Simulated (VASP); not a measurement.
# PbS (Fm-3m) in VASP: a series of runs

Aim: see how the results for PbS move with the level of theory and the settings. Levels: PBE-based global hybrid with 30 % exact exchange, HSE06. Tasks: single point.

All numbers are computed with VASP 6.6.1; they aren't measurements. Logs are shortened: lines on timing, memory, paths and dates and some standing lists are left out, and cuts for length are marked.

## Step 1: The cell of the first run

The structure is cubic, space group Fm-3m (No. 225). Conventional cell: a = 5.974 Å, b = 5.974 Å, c = 5.974 Å, α = 90.00°, β = 90.00°, γ = 90.00°. Pb (site symmetry m-3m) has 6 S at 2.99 Å within 3.9 Å. Within 3.9 Å of S (site symmetry m-3m) lie 6 Pb at 2.99 Å.

## Step 2: Single point, PBE-based global hybrid with 30 % exact exchange

File POSCAR:

```
PbS
1.0
    0.0000000000      2.9872327164      2.9872327164
    2.9872327164      0.0000000000      2.9872327164
    2.9872327164      2.9872327164      0.0000000000
Pb S
1 1
Direct
    0.0000000000      0.0000000000      0.0000000000
    0.5000000000      0.5000000000      0.5000000000
```

File INCAR.step1:

```
SYSTEM = PbS
PREC     = Accurate       ! precision mode
ENCUT    = 520            ! plane-wave cutoff, eV
EDIFF    = 1E-5           ! SCF threshold, eV
ISMEAR   = 0              ! smearing method
SIGMA    = 0.01           ! smearing width, eV
LREAL    = .False.        ! projectors in reciprocal space
LASPH    = .True.         ! aspherical terms in the spheres
NELM     = 80             ! most SCF steps
ALGO     = Normal         ! electronic algorithm
ISIF     = 2              ! what is computed and relaxed
LWAVE    = .True.         ! write WAVECAR
GGA      = PE             ! functional
NBANDS   = 17             ! bands
```

File INCAR.step2:

```
SYSTEM = PbS
PREC     = Accurate       ! precision mode
ENCUT    = 520            ! plane-wave cutoff, eV
EDIFF    = 1E-7           ! SCF threshold, eV
ISMEAR   = 0              ! smearing method
SIGMA    = 0.01           ! smearing width, eV
LREAL    = .False.        ! projectors in reciprocal space
LASPH    = .True.         ! aspherical terms in the spheres
NELM     = 80             ! most SCF steps
ALGO     = Normal         ! electronic algorithm
ISIF     = 2              ! what is computed and relaxed
LWAVE    = .False.        ! write WAVECAR
LCHARG   = .True.         ! write CHGCAR
GGA      = PE             ! functional
LHFCALC  = .True.         ! exact exchange
AEXX     = 0.3            ! exact-exchange fraction
PRECFOCK = Normal       
LELF     = .True.         ! ELF
LVHAR    = .True.       
ISTART   = 1            
NBANDS   = 17             ! bands
```

File KPOINTS:

```
Automatic mesh
0
Gamma
  4 4 4
  0 0 0
```

Potentials or basis: VASP PAW PBE potentials, release 64 (Pb_d, S).

Launch:

```
$ cat potpaw_PBE.64/Pb_d/POTCAR potpaw_PBE.64/S/POTCAR > POTCAR
$ cp INCAR.step1 INCAR
$ mpirun -np 1 vasp_std > vasp.out
$ cp INCAR.step2 INCAR
$ mpirun -np 1 vasp_std > vasp.out
```

OUTCAR:

```text
SYSTEM = PbS
   PREC = Accurate
   ENCUT = 520
   EDIFF = 1E-7
   ISMEAR = 0
   LREAL = .False.
   LASPH = .True.
   NELM = 80
   ISIF = 2
   GGA = PE
   LHFCALC = .True.
   AEXX = 0.3
   PRECFOCK = Normal
   ISTART = 1

 ion  position               nearest neighbor table
   1  0.000  0.000  0.000-   2 2.99   2 2.99   2 2.99   2 2.99   2 2.99   2 2.99
   2  0.500  0.500  0.500-   1 2.99   1 2.99   1 2.99   1 2.99   1 2.99   1 2.99

  LATTYP: Found a face centered cubic cell.
 ALAT       =     5.9744654328

  Lattice vectors:

 A1 = (   0.0000000000,   2.9872327164,   2.9872327164)
 A2 = (   2.9872327164,   0.0000000000,   2.9872327164)
 A3 = (   2.9872327164,   2.9872327164,   0.0000000000)

Analysis of symmetry for initial positions (statically):
=====================================================================
 Subroutine PRICEL returns:
 Original cell was already a primitive cell.

 Routine SETGRP: Setting up the symmetry group for a
 face centered cubic supercell.

 Subroutine GETGRP returns: Found 48 space group operations
 (whereof 48 operations were pure point group operations)
 out of a pool of 48 trial point group operations.

The static configuration has the point symmetry O_h .

Analysis of symmetry for dynamics (positions and initial velocities):
=====================================================================
 Subroutine PRICEL returns:
 Original cell was already a primitive cell.

 Routine SETGRP: Setting up the symmetry group for a
 face centered cubic supercell.

 Subroutine GETGRP returns: Found 48 space group operations
 (whereof 48 operations were pure point group operations)
 out of a pool of 48 trial point group operations.

The dynamic configuration has the point symmetry O_h .

 Subroutine INISYM returns: Found 48 space group operations
 (whereof 48 operations are pure point group operations),
 and found     1 'primitive' translations

----------------------------------------------------------------------------------------

                                     Primitive cell

  volume of cell :      53.3135

  direct lattice vectors                    reciprocal lattice vectors
     0.000000000  2.987232716  2.987232716    -0.167378992  0.167378992  0.167378992
     2.987232716  0.000000000  2.987232716     0.167378992 -0.167378992  0.167378992
     2.987232716  2.987232716  0.000000000     0.167378992  0.167378992 -0.167378992

  length of vectors
     4.224585021  4.224585021  4.224585021     0.289908918  0.289908918  0.289908918

  position of ions in fractional coordinates (direct lattice)
     0.000000000  0.000000000  0.000000000
     0.500000000  0.500000000  0.500000000

  ion indices of the primitive-cell ions
   primitive index   ion index
                 1           1
                 2           2

----------------------------------------------------------------------------------------

 KPOINTS: Automatic mesh

Automatic generation of k-mesh.
 Grid dimensions read from file:
 generate k-points for:    4    4    4

 Generating k-lattice:

  Cartesian coordinates                     Fractional coordinates (reciprocal lattice)
    -0.041844748  0.041844748  0.041844748     0.250000000  0.000000000  0.000000000
     0.041844748 -0.041844748  0.041844748     0.000000000  0.250000000  0.000000000
     0.041844748  0.041844748 -0.041844748     0.000000000  0.000000000  0.250000000

  Length of vectors
     0.072477229  0.072477229  0.072477229

  Shift w.r.t. Gamma in fractional coordinates (k-lattice)
     0.000000000  0.000000000  0.000000000

 Subroutine IBZKPT returns following result:
 ===========================================

 Found      8 irreducible k-points:

 Following reciprocal coordinates:
            Coordinates               Weight
  0.000000  0.000000  0.000000      1.000000
  0.250000  0.000000  0.000000      8.000000
  0.500000  0.000000  0.000000      4.000000
  0.250000  0.250000  0.000000      6.000000
  0.500000  0.250000  0.000000     24.000000
 -0.250000  0.250000  0.000000     12.000000
  0.500000  0.500000  0.000000      3.000000
 -0.250000  0.500000  0.250000      6.000000
   k-points           NKPTS =      8   k-points in BZ     NKDIM =     64   number of bands    NBANDS=     17
   number of dos      NEDOS =    301   number of ions     NIONS =      2
   total plane-waves  NPLWV =  32768
   dimension x,y,z NGX =    32 NGY =   32 NGZ =   32
   dimension x,y,z NGXF=    64 NGYF=   64 NGZF=   64
   ions per type =               1   1
   NGX,Y,Z   is equivalent  to a cutoff of  12.59, 12.59, 12.59 a.u.
   NGXF,Y,Z  is equivalent  to a cutoff of  25.19, 25.19, 25.19 a.u.
 SYSTEM =  PbS
   PREC   = accura    normal or accurate (medium, high low for compatibility)
   ISTART =      1    job   : 0-new  1-cont  2-samecut
   ICHARG =      0    charge: 1-file 2-atom 10-const
   ISPIN  =      1    spin polarized calculation?
   LNONCOLLINEAR =      F non collinear calculations
   LSORBIT =      F    spin-orbit coupling
   LASPH  =      T    aspherical Exc in radial PAW
   ENCUT  =  520.0 eV  38.22 Ry    6.18 a.u.   7.85  7.85  7.85*2*pi/ulx,y,z
   NELM   =     80;   NELMIN=  2; NELMDL=  0     # of ELM steps
   EDIFF  = 0.1E-06   stopping-criterion for ELM
   LREAL  =      F    real-space projection
   EDIFFG = 0.1E-05   stopping-criterion for IOM
   NSW    =      0    number of steps for IOM
   IBRION =     -1    ionic relax: 0-MD 1-quasi-New 2-CG
   NFREE  =      0    steps in history (QN), initial steepest desc. (CG)
   ISIF   =      2    stress and relaxation
   ISYM   =      3    0-nonsym 1-usesym 2-fastsym
   POTIM  = 0.5000    time-step for ionic-motion
   TEBEG  =    0.0;   TEEND  =   0.0 temperature during run
   PSTRESS=    0.0 pullay stress
   NELECT =      20.0000    total number of electrons
   NUPDOWN=      -1.0000    fix difference up-down
   EMIN   =  10.00;   EMAX   =-10.00  energy-range for DOS
   EFERMI =   0.00;   METHOD = LEGACY
   ISMEAR =     0;   SIGMA  =   0.01  broadening in eV -4-tet -1-fermi 0-gaus
   EFERMI_NEDOS =   21; number of points for ismear=-14 and -15
   IALGO  =     38    algorithm
   IMIX   =      1    mixing-type and parameters
     AMIX     =   0.40;   BMIX     =  1.00
     AMIX_MAG =   1.60;   BMIX_MAG =  1.00
  volume/ion in A,a.u.               =      26.66       179.89
  Fermi-wavevector in a.u.,A,eV,Ry     =   1.180699  2.231197 18.967196  1.394050
  Thomas-Fermi vector in A             =   2.316986
   LORBIT       =      0    0 simple, 1 ext, 2 COOP (PROOUT), +10 PAW based schemes
   GGA     = PE    functional components
   LHFCALC =     T    Hartree Fock is set to
   PRECFOCK=normal    Normal, Fast or Accurate (Low or Medium for compatibility)
   ENCUT4O =  -1.0   cutoff for four orbital integrals eV
   NKREDX  =     1    reduce k-point grid by
   NKREDY  =     1    reduce k-point grid by
   NKREDZ  =     1    reduce k-point grid by
   AEXX    =    0.3000 exact exchange contribution
   HFSCREEN=    0.0000 screening length (either q_TF or 0.3 A-1)
   HFSCREENC=   0.0000 screening length for correlation (either q_TF or 0.3 A-1)
   ENCUTFOCK=  -1.0 apply spherical cutoff to Coloumb kernel
   IVDW    =     0    specifies the selected vdW correction
   LEPSILON=     F    determine dielectric tensor
   LRPA    =     F    only Hartree local field effects (RPA)
 non-spin polarized calculation
 Gauss-broadening in eV      SIGMA  =   0.01
  energy-cutoff  :      520.00
  volume of cell :       53.31
 maximum number of plane-waves:      1459
  NGX = 24; NGY = 24; NGZ = 24

 number of electron      20.0000001 magnetization

 Free energy of the ion-electron system (eV)
  ---------------------------------------------------
  ext. energy  EPLUGINS =         0.00000000
  ---------------------------------------------------
  free energy    TOTEN  =       -12.01093995 eV

  energy without entropy =      -12.01093995  energy(sigma->0) =      -12.01093995

 E-fermi :   4.8247     XC(G=0):  -7.1807

 val. band max:        4.7400253126   @ k =   0.5000   0.0000   0.0000
 cond. band min:       6.5399906601   @ k =   0.5000   0.0000   0.0000
 fundamental gap:      1.7999653476
 Fermi energy:         4.8246662386

 k-point     1 :       0.0000    0.0000    0.0000
  band No.  band energies     occupation
      1     -14.2115      2.00000
      2     -14.2115      2.00000
      3     -14.2115      2.00000
      4     -14.2098      2.00000
      5     -14.2098      2.00000
      6     -10.5663      2.00000
[... 9 lines left out ...]
     16      13.2540      0.00000
     17      15.1281      0.00000

 k-point     2 :       0.2500    0.0000    0.0000
  band No.  band energies     occupation
      1     -14.2271      2.00000
      2     -14.2271      2.00000
      3     -14.2100      2.00000
      4     -14.1905      2.00000
      5     -14.1905      2.00000
      6     -10.0384      2.00000
[... 9 lines left out ...]
     16      14.5762      0.00000
     17      18.4917      0.00000

 k-point     3 :       0.5000    0.0000    0.0000
  band No.  band energies     occupation
      1     -14.2439      2.00000
      2     -14.2439      2.00000
      3     -14.2097      2.00000
      4     -14.1697      2.00000
      5     -14.1697      2.00000
      6      -9.2861      2.00000
[... 9 lines left out ...]
     16      16.9885      0.00000
     17      17.2914      0.00000

 k-point     4 :       0.2500    0.2500    0.0000
  band No.  band energies     occupation
      1     -14.2716      2.00000
      2     -14.2231      2.00000
      3     -14.1981      2.00000
      4     -14.1846      2.00000
      5     -14.1846      2.00000
      6      -9.8386      2.00000
[... 9 lines left out ...]
     16      16.7356      0.00000
     17      16.7580      0.00000

 k-point     5 :       0.5000    0.2500    0.0000
  band No.  band energies     occupation
      1     -14.3028      2.00000
      2     -14.2134      2.00000
      3     -14.2133      2.00000
      4     -14.1766      2.00000
      5     -14.1648      2.00000
      6      -9.0731      2.00000
[... 9 lines left out ...]
     16      17.6260      0.00000
     17      18.2650      0.00000

 k-point     6 :      -0.2500    0.2500    0.0000
  band No.  band energies     occupation
      1     -14.2594      2.00000
      2     -14.2309      2.00000
      3     -14.1989      2.00000
      4     -14.1846      2.00000
      5     -14.1822      2.00000
      6      -9.3440      2.00000
[... 9 lines left out ...]
     16      16.5337      0.00000
     17      17.4669      0.00000

 k-point     7 :       0.5000    0.5000    0.0000
  band No.  band energies     occupation
      1     -14.3682      2.00000
      2     -14.2349      2.00000
      3     -14.1864      2.00000
      4     -14.1560      2.00000
      5     -14.1560      2.00000
      6      -8.8240      2.00000
[... 9 lines left out ...]
     16      19.1504      0.00000
     17      19.2690      0.00000

 k-point     8 :      -0.2500    0.5000    0.2500
  band No.  band energies     occupation
      1     -14.3235      2.00000
      2     -14.2127      2.00000
      3     -14.1967      2.00000
      4     -14.1967      2.00000
      5     -14.1560      2.00000
      6      -8.7929      2.00000
[... 9 lines left out ...]
     16      18.8420      0.00000
     17      19.2661      0.00000

------------------------ aborting loop because EDIFF is reached ----------------------------------------

  FORCE on cell =-STRESS in cart. coord.  units (eV):
  Direction    XX          YY          ZZ          XY          YZ          ZX
  --------------------------------------------------------------------------------------
  -------------------------------------------------------------------------------------
  Total       -0.1683200     -0.1683200     -0.1683200      0.0000000      0.0000000      0.0000000
  in kB       -5.0583529     -5.0583529     -5.0583529      0.0000000      0.0000000      0.0000000
  external PRESSURE =      -5.0583529 kB  Pullay stress =       0.0000000 kB

 VOLUME and BASIS-vectors are now :
 -----------------------------------------------------------------------------
  energy-cutoff  :      520.00
  volume of cell :       53.31
      direct lattice vectors                 reciprocal lattice vectors
     0.000000000  2.987232716  2.987232716    -0.167378992  0.167378992  0.167378992
     2.987232716  0.000000000  2.987232716     0.167378992 -0.167378992  0.167378992
     2.987232716  2.987232716  0.000000000     0.167378992  0.167378992 -0.167378992

 POSITION                                       TOTAL-FORCE (eV/Angst)
 -----------------------------------------------------------------------------------
      0.00000      0.00000      0.00000        -0.000000      0.000000      0.000000
      2.98723      2.98723      2.98723         0.000000     -0.000000     -0.000000
 -----------------------------------------------------------------------------------
    total drift:                               -0.000000     -0.000000      0.000000

  FREE ENERGIE OF THE ION-ELECTRON SYSTEM (eV)
  ---------------------------------------------------
  free  energy   TOTEN  =       -12.0109399524 eV

  energy  without entropy=      -12.0109399524  energy(sigma->0) =      -12.01093995
```

It took 5.2 min on 1 thread of Intel Xeon 6975P-C (Granite Rapids), shared host; peak memory 0.18 GiB.

What came out:

| Item | Value |
| --- | --- |
| Free energy | -12.0109 eV |
| Pressure | -0.5 GPa |
| Band gap on the k mesh | 1.80 eV |

Caveat: the k points lie up to 0.46 Å⁻¹ apart; the PAW data sets were made with another functional, which shifts forces and pressure a little; spin-orbit coupling is left out, which moves the levels of the heavy elements.

## Step 3: Single point, HSE06

POSCAR is that of step 2.

File INCAR.step1:

```
SYSTEM = PbS
PREC = Accurate
ENCUT = 520
EDIFF = 1E-5
ISMEAR = 1
SIGMA = 0.05
LREAL = .FALSE.
LASPH = .TRUE.
NELM = 60
ALGO = Normal
ISIF = 2
LWAVE = .TRUE.
LCHARG = .FALSE.
GGA = PE
NBANDS = 17
```

File INCAR.step2:

```
SYSTEM = PbS
PREC = Accurate
ENCUT = 520
EDIFF = 1E-7
ISMEAR = 1
SIGMA = 0.05
LREAL = .FALSE.
LASPH = .TRUE.
NELM = 60
ALGO = Normal
ISIF = 2
LWAVE = .FALSE.
LCHARG = .FALSE.
GGA = PE
LHFCALC = .TRUE.
HFSCREEN = 0.2079
PRECFOCK = Normal
ISTART = 1
NBANDS = 17
```

File KPOINTS:

```
regular mesh
0
G
  4 4 4
  0 0 0
```

Potentials or basis: VASP PAW PBE potentials, release 64 (Pb_d, S).

Launch:

```
$ cat potpaw_PBE.64/Pb_d/POTCAR potpaw_PBE.64/S/POTCAR > POTCAR
$ cp INCAR.step1 INCAR
$ mpirun -np 1 vasp_std > vasp.out
$ cp INCAR.step2 INCAR
$ mpirun -np 1 vasp_std > vasp.out
```

Run time: 3.9 min. Hardware: 1 thread of Intel Xeon 6975P-C (Granite Rapids), shared host; peak memory 0.28 GiB.

The run converged. Its results:

```
Free energy            : -10.3941 eV
Pressure               : -0.2 GPa
Band gap on the k mesh : 0.89 eV
```

Levels at points of the mesh, in eV from the valence-band top:
| k point | band 8 | band 9 | band 10 | band 11 | band 12 | band 13 |
| --- | --- | --- | --- | --- | --- | --- |
| (0.00, 0.00, 0.00) | -2.40 | -2.40 | -2.40 | 6.00 | 6.00 | 6.00 |
| (0.50, 0.00, 0.00) | -2.02 | -2.02 | 0.00 | 0.89 | 2.56 | 2.56 |
| (0.50, 0.50, 0.00) | -5.63 | -3.75 | -3.75 | 4.49 | 6.43 | 6.52 |

Caveat: the k points lie up to 0.46 Å⁻¹ apart; the PAW data sets were made with another functional, which shifts forces and pressure a little; spin-orbit coupling is left out, which moves the levels of the heavy elements. A k mesh can miss the band edges.

## Step 4: Single point, HSE06

POSCAR is that of step 3.

File INCAR.step1:

```
SYSTEM = PbS
PREC = Accurate ; ENCUT = 520
EDIFF = 1E-5 ; ISMEAR = 0
SIGMA = 0.01 ; LREAL = .FALSE.
LASPH = .TRUE. ; NELM = 80
ALGO = Normal ; ISIF = 2
LWAVE = .TRUE. ; LCHARG = .FALSE.
GGA = PE ; NBANDS = 17
```

File INCAR.step2:

```
SYSTEM = PbS
PREC = Accurate ; ENCUT = 520
EDIFF = 1E-6 ; ISMEAR = 0
SIGMA = 0.01 ; LREAL = .FALSE.
LASPH = .TRUE. ; NELM = 80
ALGO = Normal ; ISIF = 2
LWAVE = .FALSE. ; LCHARG = .FALSE.
GGA = PE ; LHFCALC = .TRUE.
HFSCREEN = 0.2079 ; PRECFOCK = Normal
ISTART = 1 ; NBANDS = 17
```

File KPOINTS:

```
Automatic mesh
0
G
  5 5 5
  0 0 0
```

Launch:

```
$ cat potpaw_PBE.64/Pb_d/POTCAR potpaw_PBE.64/S/POTCAR > POTCAR
$ cp INCAR.step1 INCAR
$ mpirun -np 1 vasp_std > vasp.out
$ cp INCAR.step2 INCAR
$ mpirun -np 1 vasp_std > vasp.out
```

It took 7.8 min on 1 thread of Intel Xeon 6975P-C (Granite Rapids), shared host; peak memory 0.29 GiB.

It converged, with:

```
Free energy : -10.4149 eV
Pressure    : -0.4 GPa
```

Levels at points of the mesh, in eV from the Fermi level:
| k point | band 8 | band 9 | band 10 | band 11 | band 12 | band 13 |
| --- | --- | --- | --- | --- | --- | --- |
| (0.00, 0.00, 0.00) | -2.13 | -2.13 | -2.13 | 6.29 | 6.29 | 6.29 |

Caveat: this odd mesh misses L, so gap, dielectric constants and Born charges aren't listed; the PAW data sets were made with another functional, which shifts forces and pressure a little; spin-orbit coupling is left out, which moves the levels of the heavy elements.

## Step 5: Summary

| level | k mesh | smearing | share of exact exchange | screening parameter | gap on the mesh (eV) | pressure (GPa) |
| --- | --- | --- | --- | --- | --- | --- |
| PBE-based global hybrid with 30 % exact exchange | 4 × 4 × 4 | gaussian 0.01 eV | 0.3 | - | 1.80 | -0.5 |
| HSE06 | 4 × 4 × 4 | methfessel-paxton 0.05 eV | 0.25 | 0.2079 1/Å | 0.89 | -0.2 |
| HSE06 | 5 × 5 × 5 | gaussian 0.01 eV | 0.25 | 0.2079 1/Å | - | -0.4 |

Alike in all rows: task single point; potentials or basis VASP PAW PBE potentials, release 64 (Pb_d, S); no spin polarisation; cell as given; cutoff (eV) 520.

Caveats: some runs use coarse meshes; the PAW data sets were made with another functional, which shifts forces and pressure a little; spin-orbit coupling is left out, which moves the levels of the heavy elements.

Absolute energies hang on the potentials; compare differences alone.
